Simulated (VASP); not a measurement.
Write the native input for VASP 6.6.1 that does the following.

```
Task                   : single point
Functional             : PBEsol
Potentials or basis    : VASP PAW PBE potentials, release 64 (Au, Lu, Si)
Cutoff                 : 600 eV
k mesh                 : 5 × 5 × 5
Occupations            : fermi-dirac, width 0.1 eV
Spin                   : no spin polarisation
Hubbard terms          : Au d U = 5.0 eV
Dipole correction      : no
Further INCAR settings : ALGO = Normal; EDIFF = 1e-06; NBANDS = 36
```

The structure of LuSi2Au2 lies in POSCAR:

```
LuSi2Au2
1.0
    0.0000000000      4.2492040000      0.0000000000
    4.2492040000      0.0000000000      0.0000000000
    2.1246020000      2.1246020000     -4.9371720000
Au Lu Si
2 1 2
Direct
    0.7500000000      0.2500000000      0.5000000000
    0.2500000000      0.7500000000      0.5000000000
    0.0000000000      0.0000000000      0.0000000000
    0.3750000000      0.3750000000      0.2500000000
    0.6250000000      0.6250000000      0.7500000000
```

The input as run:

INCAR

```
SYSTEM = LuSi2Au2
  PREC = Accurate
  ENCUT = 600
  EDIFF = 1E-6
  ISMEAR = -1
  SIGMA = 0.1
  LREAL = .FALSE.
  LASPH = .TRUE.
  NELM = 200
  ALGO = Normal
  ISIF = 2
  LWAVE = .FALSE.
  LCHARG = .FALSE.
  LMAXMIX = 4
  LDAU = .TRUE.
  LDAUTYPE = 2
  LDAUL = 2 -1 -1
  LDAUU = 5 0 0
  LDAUJ = 0 0 0
  LDAUPRINT = 1
  GGA = PS
  NBANDS = 36
  GGA_COMPAT = .FALSE.
```

KPOINTS

```
regular mesh
0
G
  5 5 5
  0 0 0
```

Potentials or basis: VASP PAW PBE potentials, release 64 (Au, Lu, Si).

The run is started by

```sh
$ cat potpaw_PBE.64/Au/POTCAR potpaw_PBE.64/Lu/POTCAR potpaw_PBE.64/Si/POTCAR > POTCAR
$ mpirun -np 1 vasp_std > vasp.out
```

Results of the run:

- Pressure: -0.1 GPa
- Largest force: 1.968 eV/Å
- Band gap on the k mesh: zero (an odd number of electrons rules out a gap without spin polarisation)

Caveat: the PAW data sets were made with another functional, which shifts forces and pressure a little; spin-orbit coupling is left out, which moves the levels of the heavy elements; U without spin polarisation on a metal has little footing; the U is typed as a test and isn't derived for this compound.

Run time: 57 s on 1 thread of Intel Xeon 8481C (shared host), peak memory 0.29 GiB.
